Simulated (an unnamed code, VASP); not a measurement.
# Two plane-wave programs on Si5As3

```xyz
8
Lattice="-3.3982 3.3982 3.3982 3.3982 -3.3982 3.3982 3.3982 3.3982 -3.3982" Properties=species:S:1:pos:R:3 pbc="T T T"
Si    1.6991    1.6991    1.6991
Si    1.6991    1.6991   -1.6991
Si    1.6991   -1.6991    1.6991
Si   -1.6991    1.6991    1.6991
Si    0.0000    0.0000    0.0000
As    3.3982    0.0000    0.0000
As    0.0000    3.3982    0.0000
As    0.0000    0.0000    3.3982
```

Alike in both runs: task relaxation of cell and atoms; functional PBE; k mesh 4 × 4 × 4; occupations gaussian, width 0.1 eV; no spin polarisation.

```csv
,VASP,unnamed code
version,VASP 6.6.1,unnamed code
potentials or method,"VASP PAW PBE potentials, release 64 (Si, As), cutoff 600 eV","scalar-relativistic, plane waves, PAW"
valence electrons in the cell,35,65
```

```csv
,VASP,unnamed code,unnamed code less VASP
"gap on the k mesh at the Fermi level, each at its own relaxed structure (eV)",none,none,-
relaxed volume (Å³/atom),16.54,16.56,+0.021
relaxed cell length with the largest relative difference (Å),5.560,5.562,+0.0024
```

A gap of «none» marks a metal or a gap that the smearing closes. VASP's potentials hold 35 valence electrons a cell and the unnamed code's 65, so a difference there can come from the potentials and not from the codes.

Noted on VASP's run: the volume moved by over 15 %.

How long it took:

|  | VASP | unnamed code |
| --- | --- | --- |
| wall time | not given | 15 s |
| run on | 1 core | 1 thread |
| processor | Intel Xeon 6975P-C | Arm Neoverse V2 |
| launch command | `mpirun -np 1 vasp_std > vasp.out` | `dft run input.yaml --threads 1 --pin off --max-ram 2048MiB --backend cpu --events-out ev --progress --plain --runs-dir out` |

Each run was timed once on a host shared with other jobs, which can slow it. The unnamed code's time covers its whole relaxation, of 5 steps. The unnamed code was a development build. These times show the scale of the cost.
